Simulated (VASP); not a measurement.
A run of VASP 6.6.1 is set up as follows.

INCAR

```
SYSTEM = Rb
PREC = Accurate
ENCUT = 520
EDIFF = 1E-6
ISMEAR = -1
SIGMA = 0.08
LREAL = .FALSE.
LASPH = .TRUE.
NELM = 100
ALGO = Normal
ISIF = 2
LWAVE = .FALSE.
LCHARG = .FALSE.
GGA = PE
NBANDS = 10
```

The input KPOINTS:

```
Automatic mesh
0
G
  10 10 10
  0 0 0
```

File POSCAR:

```
Rb
1.0
    4.6855262949      0.0000000000      0.0000000000
    0.0000000000      4.6855262949      0.0000000000
    0.0000000000      0.0000000000      4.6855262949
Rb
1
Direct
    0.0000000000      0.0000000000      0.0000000000
```

Potentials or basis: VASP PAW PBE potentials, release 64 (Rb_sv).

Run with:

```console
$ cat potpaw_PBE.64/Rb_sv/POTCAR > POTCAR
$ mpirun -np 1 vasp_std > vasp.out
```

Question: What does it give for the band gap on the k mesh?

Answer: Zero (an odd number of electrons rules out a gap without spin polarisation).

Question: Estimate the pressure.

Answer: -0.1 GPa.

Time and hardware: the PBE single point behind this took 48 s on one MPI rank of Intel Xeon 8259CL. The host was shared with other jobs, which can slow a run.
